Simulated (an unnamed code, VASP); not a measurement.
CsIr2 in VASP and in the unnamed code

```
Cs Ir
1.0
    -1.76909    1.76909    6.42872
     1.76909   -1.76909    6.42872
     1.76909    1.76909   -6.42872
Cs Ir
1 2
Cartesian
  0.0000 0.0000 0.0000
  0.0000 0.0000 9.4451
  0.0000 0.0000 3.4124
```

Alike in both runs: functional PBE; k mesh 6 × 6 × 6; occupations gaussian, width 0.1 eV; no spin polarisation.

The unnamed code relaxed the structure, and its values are those at the end. VASP's run is a single point on that final structure, the one shown.

```csv
,VASP,unnamed code
version,VASP 6.6.1,unnamed code
potentials or method,"VASP PAW PBE potentials, release 64 (Cs_sv, Ir)","scalar-relativistic, plane waves, PAW"
plane-wave cutoff (eV),520,420
valence electrons in the cell,27,43
```

```tsv
	VASP	unnamed code	unnamed code less VASP
gap on the k mesh at the Fermi level (eV)	none	none	-
pressure (GPa)	0.1	-0.1	-0.16
rms of the force components (eV/Å)	0.014	0.018	+0.0034
```

A gap of «none» marks a metal or a gap that the smearing closes. VASP's potentials hold 27 valence electrons a cell and the unnamed code's 43, so a difference there can come from the potentials and not from the codes.

The k mesh is coarse, so the values compare programs but aren't converged. Spin-orbit coupling is off throughout.

Cost of the runs:

- unnamed code: 59 s of wall time on 1 thread of an Arm Neoverse V2, started by `dft run input.yaml --threads 1 --pin off --max-ram 2560MiB --backend cpu --events-out ev --progress --plain --runs-dir out`.

Each run was timed once on a shared host, so it is rough. The unnamed code's time covers its whole relaxation, of 20 steps. The unnamed code was a development build. These times show the scale of the cost.
